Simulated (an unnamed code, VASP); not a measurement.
HfO2 in VASP and in the unnamed code

Contents of INCAR:

```
SYSTEM = HfO2
PREC = Accurate
ENCUT = 520
EDIFF = 1E-6
ISMEAR = -1
SIGMA = 0.02
LREAL = .FALSE.
LASPH = .TRUE.
NELM = 100
ALGO = Normal
ISIF = 2
LWAVE = .FALSE.
LCHARG = .FALSE.
LDIPOL = .TRUE.
IDIPOL = 3
DIPOL = 0.5 0.5 0.307
GGA = PE
NBANDS = 18
```

KPOINTS

```
Automatic mesh
0
G
  12 12 1
  0 0 0
```

POSCAR

```
HfO2
1.0
    3.2482886094      0.0000000000      0.0000000000
   -1.6241443047      2.8131004546      0.0000000000
    0.0000000000      0.0000000000     29.2760023432
Hf O
1 2
Direct
    0.0000000000      0.0000000000      0.3074190217
    0.3333333333      0.6666666667      0.3399419250
    0.6666666667      0.3333333333      0.2748961184
```

Input for the unnamed code:

```yaml
crystal:
  lattice:
    - [3.2482886094, 0.0, 0.0]
    - [-1.6241443047, 2.8131004546, 0.0]
    - [0.0, 0.0, 29.2760023432]
  atoms:
    - { symbol: Hf, position: [0.0, 0.0, 0.3074190217] }
    - { symbol: O, position: [0.3333333333, 0.6666666667, 0.339941925] }
    - { symbol: O, position: [0.6666666667, 0.3333333333, 0.2748961184] }
  periodic: [true, true, false]
kpoints:
  mp_grid: { grid: [12, 12, 1] }
  band_path:
    path:
      - [0.0, 0.0, 0.0]
      - [0.5, 0.0, 0.0]
      - [0.3333333333, 0.3333333333, 0.0]
      - [0.3, 0.0, 0.0]
      - [0.166667, 0.166667, 0.0]
      - [0.0, 0.5, 0.0]
    npoints: 1
hamiltonian:
  xc: pbe
scf:
  occupations: { method: fermi_dirac, width: 0.02 }
  n_extra_bands: 4
output:
  forces: true
  stress: true
  eigenvalues: true
```

Change from the starting cell: hydrostatic strain +0.5%.

Alike in both runs: task single point; functional PBE; k mesh 12 × 12 × 1; occupations fermi-dirac, width 0.02 eV; no spin polarisation.

|  | VASP | unnamed code |
| --- | --- | --- |
| version | VASP 6.6.1 | unnamed code |
| potentials or method | VASP PAW PBE potentials, release 64 (Hf_pv, O) | plane waves, PAW |
| plane-wave cutoff (eV) | 520 | 420 |
| valence electrons in the cell | 22 | 38 |

|  | VASP | unnamed code | unnamed code less VASP |
| --- | --- | --- | --- |
| gap on the k mesh at the Fermi level (eV) | 4.94 | 4.93 | -0.008 |
| rms of the force components (eV/Å) | 0.064 | 0.158 | +0.0940 |

Atom by atom the forces differ by 0.094 eV/Å (rms over components). VASP's potentials hold 22 valence electrons a cell and the unnamed code's 38, so a difference there can come from the potentials and not from the codes.

Spin-orbit coupling is off throughout.

How long it took:

- unnamed code: 7.8 s of wall time on 4 threads of an AMD EPYC (Zen 3), started by `dft run input.yaml --threads 4 --pin off --max-ram 5529MiB --backend cpu --events-out ev --progress --plain --runs-dir out`.

Each time is that of a single run on a host shared with other jobs, which can slow it. A run may also have computed things that aren't shown. The unnamed code was a development build. These times show the scale of the cost.
